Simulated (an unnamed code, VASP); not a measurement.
Two plane-wave programs on Ga3Se

```xyz
4
Lattice="4.4922 0.0332 0.0171 0.0332 4.4473 -0.0216 0.0171 -0.0216 4.3876" Properties=species:S:1:pos:R:3 pbc="T T T"
Ga   -0.0525    2.2284    2.1740
Ga    2.2862    0.0134    2.2261
Ga    2.2711    2.2841   -0.0292
Se    0.0742    0.0473    0.0396
```

Change from the starting cell: ecut displaced: 600 eV.

Alike in both runs: task single point; functional PBEsol; k mesh 6 × 6 × 6; occupations gaussian, width 0.1 eV; no spin polarisation.

|  | VASP | unnamed code |
| --- | --- | --- |
| version | VASP 6.6.1 | unnamed code |
| potentials or method | VASP PAW PBE potentials, release 64 (Ga_d, Se), cutoff 520 eV | scalar-relativistic, plane waves, PAW |
| valence electrons in the cell | 45 | 55 |

The unnamed code gave:

| Item | Value |
| --- | --- |
| gap on the k mesh at the Fermi level (eV) | none |
| pressure (GPa) | -3.8 |
| traceless stress, the component that is largest in VASP (GPa) | -0.12 |
| rms of the force components (eV/Å) | 0.045 |

Problem. Which values does VASP return?

Solution. gap on the k mesh at the Fermi level (eV): none; pressure (GPa): -3.7; traceless stress, the component that is largest in VASP (GPa): -0.13; rms of the force components (eV/Å): 0.044.

VASP's potentials were made for PBE, not for PBEsol. Atom by atom the forces differ by 0.001 eV/Å (rms over components). A gap of «none» marks a metal or a gap that the smearing closes. With one functional, cell and mesh, what is left measures potentials, basis and numerics. VASP's potentials hold 45 valence electrons a cell and the unnamed code's 55, so a difference there can come from the potentials and not from the codes.

Time and hardware:

- unnamed code: 41 s of wall time on 1 thread of an Arm Neoverse V2, started by `dft run input.yaml --threads 1 --pin off --max-ram 2560MiB --backend cpu --events-out ev --progress --plain --runs-dir out`.

Each time is that of a single run on a shared host, so it is rough. A run may also have computed things that aren't shown. The unnamed code was a development build. These times show the scale of the cost.
